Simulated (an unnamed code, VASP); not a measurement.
**One calculation of Zr2B3, two programs**

```
CELL_PARAMETERS angstrom
3.35233 0.00000 0.00000
-1.67616 2.90320 0.00000
0.00000 0.00000 5.21568
ATOMIC_POSITIONS crystal
Zr 0.33333 0.66667 0.24500
Zr 0.66667 0.33333 0.75500
B 0.00000 0.00000 0.00000
B 0.33333 0.66667 0.64500
B 0.66667 0.33333 0.35500
```

Alike in both runs: task relaxation of cell and atoms; functional PBE; k mesh 6 × 6 × 4; occupations gaussian, width 0.1 eV; no spin polarisation.

|  | VASP | unnamed code |
| --- | --- | --- |
| version | VASP 6.6.1 | unnamed code |
| potentials or method | VASP PAW PBE potentials, release 64 (Zr_sv, B), cutoff 600 eV | scalar-relativistic, plane waves, PAW |
| valence electrons in the cell | 33 | 33 |

```tsv
	VASP	unnamed code	unnamed code less VASP
gap on the k mesh at the Fermi level, each at its own relaxed structure (eV)	none	none	-
relaxed volume (Å³/atom)	13.59	13.19	-0.402
relaxed cell length with the largest relative difference (Å)	4.973	7.257	+2.2837
```

A gap of «none» marks a metal or a gap that the smearing closes. One of these differences is far larger than is usual between the two programs; its cause wasn't traced.

The k mesh is coarse, so the values compare programs but aren't converged. Noted on VASP's run: the volume moved by over 15 %.

How long it took:

|  | VASP | unnamed code |
| --- | --- | --- |
| wall time | not given | 78 s |
| run on | 1 core | 1 thread |
| processor | Intel Xeon 8259CL | not recorded |
| launch command | `mpirun -np 1 vasp_std > vasp.out` | `dft run input.yaml --threads 1 --pin off --max-ram 2560MiB --backend cpu --events-out ev --progress --plain --runs-dir out` |

Each run was timed once on a shared host, so it is rough. The unnamed code's time covers its whole relaxation, of 17 steps. The unnamed code was a development build.
